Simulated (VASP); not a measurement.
# B17N17Cl (a cell with a defect) in VASP: single point with PBE

Aim: the single point of B17N17Cl (a cell with a defect) with PBE.

Everything below comes from runs of VASP 6.6.1. Logs are shortened: lines on timing, memory, paths and dates and some standing lists are left out, and cuts for length are marked.

## (1) The cell of the first run

The cell holds a defect, 35 atoms: a = 7.465 Å, b = 7.465 Å, c = 6.495 Å, α = 90.00°, β = 90.00°, γ = 120.00°.

## (2) Single point, PBE

File INCAR:

```
SYSTEM = B17N17Cl
PREC = Accurate
ENCUT = 520
EDIFF = 1E-6
ISMEAR = -1
SIGMA = 0.01
LREAL = Auto
LASPH = .True.
NELM = 120
ALGO = Normal
ISIF = 2
LWAVE = .False.
LCHARG = .False.
GGA = PE
NBANDS = 94
NELECT = 144.0
GGA_COMPAT = .False.
```

File KPOINTS:

```
Automatic mesh
0
Gamma
  1 1 1
  0 0 0
```

File POSCAR:

```
B17N17Cl
1.0
    7.4650312844      0.0000000000      0.0000000000
   -3.7325156422      6.4649067324      0.0000000000
    0.0000000000      0.0000000000      6.4954828762
B N Cl
17 17 1
Direct
    0.1298833020      0.2060780641      0.2519162019
    0.1792837224      0.1166044280      0.7656635087
    0.1299506601      0.5382150016      0.2537864192
    0.2091447800      0.4705060291      0.8009438267
    0.1293987974      0.8715731426      0.2425079436
    0.2042009546      0.7951641995      0.7426867108
    0.4638744023      0.2065971610      0.2380299976
    0.5505618022      0.1202656083      0.7219678763
    0.4626303300      0.5393472440      0.2273268383
    0.4634922488      0.8713466894      0.2520144613
    0.5300446767      0.7845058215      0.7919800127
    0.7967936615      0.2055531159      0.2523934466
    0.8671094161      0.1215880232      0.7681292466
    0.7956969585      0.5385926090      0.2406057800
    0.8766022146      0.4686323007      0.7191205886
    0.7958791598      0.8713745956      0.2505525796
    0.8604229253      0.7809257449      0.7409501216
    0.0870813635      0.2382676613      0.7947763237
    0.2406995904      0.0947629743      0.2408917798
    0.0980755151      0.5742746458      0.7441331976
    0.2399969269      0.4272493892      0.2590838330
    0.0900421632      0.9029477367      0.7472267888
    0.2406163939      0.7612659100      0.2488664481
    0.5739329196      0.0946562919      0.2470010747
    0.4162455593      0.5800272147      0.8598637401
    0.5739714813      0.4275695043      0.2295366397
    0.4276331546      0.9054297165      0.7442604215
    0.5745326957      0.7617850171      0.2561667985
    0.7662379111      0.2380883694      0.7321187452
    0.9071634055      0.0944034322      0.2588527860
    0.7709615355      0.5741912210      0.6937282595
    0.9072079005      0.4277500378      0.2474959120
    0.7558037522      0.8993132695      0.7728410292
    0.9075796313      0.7615352275      0.2384236249
    0.4469596696      0.2890428728      0.7147038000
```

Potentials or basis: VASP PAW PBE potentials, release 64 (B, N, Cl).

The run is started by

```console
$ cat potpaw_PBE.64/B/POTCAR potpaw_PBE.64/N/POTCAR potpaw_PBE.64/Cl/POTCAR > POTCAR
$ mpirun -np 1 vasp_gam > vasp.out
```

OUTCAR:

```text
SYSTEM = B17N17Cl
   PREC = Accurate
   ENCUT = 520
   EDIFF = 1E-6
   ISMEAR = -1
   LREAL = Auto
   LASPH = .True.
   NELM = 120
   ISIF = 2
   GGA = PE
   NELECT = 144.0

 ion  position               nearest neighbor table
   1  0.130  0.206  0.252-  21 1.43  19 1.44  30 1.44
   2  0.179  0.117  0.766-  22 1.39  18 1.40  35 1.79
   3  0.130  0.538  0.254-  21 1.43  32 1.44  23 1.44
   4  0.209  0.471  0.801-  25 1.39  20 1.44  18 1.50
   5  0.129  0.872  0.243-  23 1.43  34 1.43  19 1.44
   6  0.204  0.795  0.743-  20 1.43  22 1.44  27 1.44
[... 16 lines left out ...]
  23  0.241  0.761  0.249-   5 1.43  10 1.44   3 1.44
  24  0.574  0.095  0.247-   7 1.44  12 1.44  10 1.44
  25  0.416  0.580  0.860-   4 1.39  11 1.40
  26  0.574  0.428  0.230-   7 1.43  14 1.44   9 1.44
  27  0.428  0.905  0.744-   8 1.40   6 1.44  11 1.48
  28  0.575  0.762  0.256-  10 1.43  16 1.43   9 1.45
  29  0.766  0.238  0.732-   8 1.40  13 1.43  15 1.49
  30  0.907  0.094  0.259-  12 1.43   1 1.44  16 1.44
  31  0.771  0.574  0.694-  17 1.38  15 1.38
  32  0.907  0.428  0.247-  12 1.44  14 1.44   3 1.44
  33  0.756  0.899  0.773-  13 1.44  17 1.46  11 1.46
  34  0.908  0.762  0.238-   5 1.43  16 1.43  14 1.44
  35  0.447  0.289  0.715-   8 1.78   2 1.79

  LATTYP: Found a hexagonal cell.
 ALAT       =     7.4650312844
 C/A-ratio  =     0.8701213202

  Lattice vectors:

 A1 = (   7.4650312844,   0.0000000000,   0.0000000000)
 A2 = (  -3.7325156422,   6.4649067324,   0.0000000000)
 A3 = (   0.0000000000,   0.0000000000,   6.4954828762)

Analysis of symmetry for initial positions (statically):
=====================================================================
 Subroutine PRICEL returns:
 Original cell was already a primitive cell.

 Routine SETGRP: Setting up the symmetry group for a
 hexagonal supercell.

 Subroutine GETGRP returns: Found  1 space group operations
 (whereof  1 operations were pure point group operations)
 out of a pool of 24 trial point group operations.

The static configuration has the point symmetry C_1 .

Analysis of symmetry for dynamics (positions and initial velocities):
=====================================================================
 Subroutine PRICEL returns:
 Original cell was already a primitive cell.

 Routine SETGRP: Setting up the symmetry group for a
 hexagonal supercell.

 Subroutine GETGRP returns: Found  1 space group operations
 (whereof  1 operations were pure point group operations)
[... 148 lines left out ...]
   IBRION =     -1    ionic relax: 0-MD 1-quasi-New 2-CG
   NFREE  =      0    steps in history (QN), initial steepest desc. (CG)
   ISIF   =      2    stress and relaxation
   ISYM   =      2    0-nonsym 1-usesym 2-fastsym
   POTIM  = 0.5000    time-step for ionic-motion
   TEBEG  =    0.0;   TEEND  =   0.0 temperature during run
   PSTRESS=    0.0 pullay stress
   NELECT =     144.0000    total number of electrons
   NUPDOWN=      -1.0000    fix difference up-down
   EMIN   =  10.00;   EMAX   =-10.00  energy-range for DOS
   EFERMI =   0.00;   METHOD = LEGACY
   ISMEAR =    -1;   SIGMA  =   0.01  broadening in eV -4-tet -1-fermi 0-gaus
   EFERMI_NEDOS =   21; number of points for ismear=-14 and -15
   IALGO  =     38    algorithm
   IMIX   =      4    mixing-type and parameters
     AMIX     =   0.40;   BMIX     =  1.00
     AMIX_MAG =   1.60;   BMIX_MAG =  1.00
  volume/ion in A,a.u.               =       8.96        60.44
  Fermi-wavevector in a.u.,A,eV,Ry     =   1.263166  2.387038 21.709310  1.595589
  Thomas-Fermi vector in A             =   2.396537
   LORBIT       =      0    0 simple, 1 ext, 2 COOP (PROOUT), +10 PAW based schemes
   GGA     = PE    functional components
   LHFCALC =     F    Hartree Fock is set to
   AEXX    =    0.0000 exact exchange contribution
   IVDW    =     0    specifies the selected vdW correction
   LEPSILON=     F    determine dielectric tensor
   LRPA    =     F    only Hartree local field effects (RPA)
 non-spin polarized calculation
  energy-cutoff  :      520.00
  volume of cell :      313.48
 maximum number of plane-waves:      4207
 NGX is ok and might be reduce to    54

 number of electron     143.9999999 magnetization

 Free energy of the ion-electron system (eV)
  ---------------------------------------------------
  ext. energy  EPLUGINS =         0.00000000
  ---------------------------------------------------
  free energy    TOTEN  =      -286.18672170 eV

  energy without entropy =     -286.18672170  energy(sigma->0) =     -286.18672170

 E-fermi :   4.9147     XC(G=0): -10.2904

 val. band max:        4.6636836820   @ k =   0.0000   0.0000   0.0000
 cond. band min:       6.7754362731   @ k =   0.0000   0.0000   0.0000
 fundamental gap:      2.1117525910
 Fermi energy:         4.9146744467

 k-point     1 :       0.0000    0.0000    0.0000
  band No.  band energies     occupation
      1     -15.4269      2.00000
      2     -15.0600      2.00000
      3     -13.8402      2.00000
      4     -13.4586      2.00000
      5     -13.4292      2.00000
      6     -13.3650      2.00000
[... 76 lines left out ...]
     83       9.7940      0.00000
     84       9.8970      0.00000
 [bands above 84 left out]

------------------------ aborting loop because EDIFF is reached ----------------------------------------

  FORCE on cell =-STRESS in cart. coord.  units (eV):
  Direction    XX          YY          ZZ          XY          YZ          ZX
  --------------------------------------------------------------------------------------
  -------------------------------------------------------------------------------------
  Total       41.5029624     29.0965605     23.7263082      3.6112021      0.1916846     -0.0332731
  in kB      212.1213298    148.7123029    121.2649836     18.4568270      0.9796984     -0.1700584
  external PRESSURE =     160.6995388 kB  Pullay stress =       0.0000000 kB

 VOLUME and BASIS-vectors are now :
 -----------------------------------------------------------------------------
  energy-cutoff  :      520.00
  volume of cell :      313.48
      direct lattice vectors                 reciprocal lattice vectors
     7.465031284  0.000000000  0.000000000     0.133957911  0.077340636  0.000000000
    -3.732515642  6.464906732  0.000000000     0.000000000  0.154681273  0.000000000
     0.000000000  0.000000000  6.495482876     0.000000000  0.000000000  0.153953142

 POSITION                                       TOTAL-FORCE (eV/Angst)
 -----------------------------------------------------------------------------------
      0.20039      1.33228      1.63632        -0.161433      0.086451     -0.009785
      0.90313      0.75384      4.97335         0.486082      0.331399     -0.224617
     -1.03881      3.47951      1.64847        -0.084834      0.017151      0.072390
     -0.19490      3.04178      5.20252         0.380267     -0.081202      0.334528
     -2.28719      5.63464      1.57521        -0.165553      0.059093     -0.063429
     -1.44360      5.14066      4.82411         0.284139     -0.340393     -0.077131
[... 27 lines left out ...]
      3.93267      4.92325      1.54868         0.063120      0.059261      0.001023
      2.25771      1.86864      4.64235        -0.898412     -0.795608     -0.294874
 -----------------------------------------------------------------------------------
    total drift:                               -0.001176      0.002971      0.000125

  FREE ENERGIE OF THE ION-ELECTRON SYSTEM (eV)
  ---------------------------------------------------
  free  energy   TOTEN  =      -286.1867216980 eV

  energy  without entropy=     -286.1867216980  energy(sigma->0) =     -286.18672170
```

OSZICAR:

```text
N       E                     dE             d eps       ncg     rms          rms(c)
DAV:   1     0.135948921632E+04    0.13595E+04   -0.83526E+04   188   0.152E+03
DAV:   2    -0.175382018089E+03   -0.15349E+04   -0.14547E+04   288   0.378E+02
DAV:   3    -0.319114170349E+03   -0.14373E+03   -0.14203E+03   224   0.121E+02
DAV:   4    -0.322660431412E+03   -0.35463E+01   -0.35352E+01   224   0.209E+01
DAV:   5    -0.322745424221E+03   -0.84993E-01   -0.84959E-01   224   0.308E+00    0.372E+01
DAV:   6    -0.289496500765E+03    0.33249E+02   -0.92091E+01   208   0.307E+01    0.190E+01
DAV:   7    -0.286878899009E+03    0.26176E+01   -0.86682E+00   224   0.970E+00    0.121E+01
DAV:   8    -0.286178117179E+03    0.70078E+00   -0.20475E+00   216   0.459E+00    0.213E+00
DAV:   9    -0.286177449471E+03    0.66771E-03   -0.15613E-01   224   0.143E+00    0.756E-01
DAV:  10    -0.286183561584E+03   -0.61121E-02   -0.20405E-02   208   0.516E-01    0.334E-01
DAV:  11    -0.286186094828E+03   -0.25332E-02   -0.53622E-03   216   0.266E-01    0.146E-01
DAV:  12    -0.286186474729E+03   -0.37990E-03   -0.57076E-04   224   0.941E-02    0.902E-02
DAV:  13    -0.286186683168E+03   -0.20844E-03   -0.25730E-04   232   0.562E-02    0.242E-02
DAV:  14    -0.286186712842E+03   -0.29674E-04   -0.33654E-05   224   0.201E-02    0.127E-02
DAV:  15    -0.286186721122E+03   -0.82803E-05   -0.74209E-06   216   0.953E-03    0.397E-03
DAV:  16    -0.286186721698E+03   -0.57546E-06   -0.10909E-06   152   0.405E-03
   1 F= -.28618672E+03 E0= -.28618672E+03  d E =-.656545E-11
```

Run time: 69 s. Hardware: 1 thread of Intel Xeon 8481C, shared host; peak memory 0.37 GiB.

What came out:

```yaml
Free_energy: -286.1867 eV
Largest_force: 1.236 eV/Å
```

Forces on the atoms (eV/Å):
```
B   -0.161  0.086 -0.010
B    0.486  0.331 -0.225
B   -0.085  0.017  0.072
B    0.380 -0.081  0.335
B   -0.166  0.059 -0.063
B    0.284 -0.340 -0.077
B   -0.140  0.133  0.027
B    0.338 -0.048  0.088
B   -0.087  0.050  0.016
B   -0.112  0.022  0.108
B    0.216 -0.259  0.191
B   -0.097  0.082  0.032
B    0.065 -0.050 -0.010
B   -0.169  0.055  0.010
B   -0.119 -0.010 -0.132
B   -0.116  0.010 -0.010
B    0.732  0.049 -0.081
N    0.215 -0.053  0.114
N    0.108 -0.057 -0.053
N   -0.023  0.278 -0.159
N    0.029 -0.051 -0.034
N   -0.556  0.240  0.469
N    0.154  0.008 -0.007
N    0.103 -0.043  0.062
N   -0.487  0.154  0.206
N    0.082 -0.083 -0.105
N   -0.355  0.117 -0.241
N    0.062  0.025 -0.063
N   -0.180 -0.036 -0.088
N    0.079  0.052  0.099
N    0.438  0.091 -0.219
N    0.100 -0.092  0.072
N   -0.185  0.081 -0.031
N    0.063  0.059  0.001
Cl  -0.898 -0.796 -0.295
```

Levels at points of the mesh, in eV from the Fermi level:
```csv
k point,band 68,band 69,band 70,band 71,band 72,band 73,band 74,band 75,band 76,band 77
"(0.00, 0.00, 0.00)",-2.47,-1.90,-1.63,-0.80,-0.25,1.86,2.20,2.86,3.04,3.15
```

Caveat: the k points lie up to 0.97 Å⁻¹ apart, too coarse for converged energies, forces and pressures; the cell carries a net charge on a neutralising background, which shifts energy and pressure; the cell is charged against a uniform background, so pressure and absolute levels hang on convention.
